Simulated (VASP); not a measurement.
Wanted: the native input for a VASP 6.6.1 run.

| Property | Result |
| --- | --- |
| Task | single point |
| Functional | revPBE |
| Dispersion | D3(BJ) |
| Potentials or basis | VASP PAW PBE potentials, release 64 (Co_sv, O) |
| Cutoff | 700 eV |
| k mesh | 10 × 10 × 10 |
| Occupations | gaussian, width 0.05 eV |
| Spin | collinear spin, ferromagnetic start |
| Starting moments | [2.88, 0.24] μB |
| Hubbard terms | Co d U = 3.3 eV |
| Dipole correction | no |
| Further INCAR settings | ALGO = Normal; EDIFF = 1e-06; NBANDS = 22 |

The structure of CoO lies in POSCAR:

```
CoO
1.0
   -1.5259474641      1.5261534623      2.1569175805
    1.4958956076     -1.5261534623      2.1354367706
    1.5259474641      1.5261534623     -2.1569175805
Co O
1 1
Direct
    0.0000000000      0.0000000000      0.0000000000
    0.5000000000      0.5000000000      0.0000000000
```

These files were run (other wordings do the same):

INCAR

```
  PREC = Accurate
  ENCUT = 700
  EDIFF = 1E-6
  ISMEAR = 0
  SIGMA = 0.05
  LREAL = F
  LASPH = T
  NELM = 200
  ALGO = Normal
  ISIF = 2
  LWAVE = F
  LCHARG = F
  ISPIN = 2
  MAGMOM = 2.88 0.24
  LORBIT = 11
  LMAXMIX = 4
  LDAU = T
  LDAUTYPE = 2
  LDAUL = 2 -1
  LDAUU = 3.3 0
  LDAUJ = 0 0
  LDAUPRINT = 1
  GGA = RE
  IVDW = 12
  NBANDS = 22
  GGA_COMPAT = F
```

KPOINTS

```
Automatic mesh
0
Gamma
  10 10 10
```

Potentials or basis: VASP PAW PBE potentials, release 64 (Co_sv, O).

Launch:

```sh
$ cat potpaw_PBE.64/Co_sv/POTCAR potpaw_PBE.64/O/POTCAR > POTCAR
$ mpirun -np 1 vasp_std > vasp.out
```

Results of the run:

| Quantity | Value |
| --- | --- |
| Pressure | -7.5 GPa |
| Band gap on the k mesh | zero (filled and empty bands overlap) |
| Net moment | 3.00 μB per cell |
| Site moments | Co +2.69; O +0.24 μB |
| Valence electrons inside the program's atomic spheres | Co 14.88; O 5.01 |
| Dispersion energy per atom | -0.493 eV |

Caveat: the stress differs along the axes, from -11 to -6 GPa; the PAW data sets were made with another functional, which shifts forces and pressure a little; a cell with one magnetic atom can't hold antiferromagnetic order, which such compounds often take.

Run time: 21 min on 1 thread of Intel(R) Xeon(R) Platinum 8259CL CPU @ 2.50GHz (Skylake/Cascade Lake), on a shared host, peak memory 0.41 GiB.
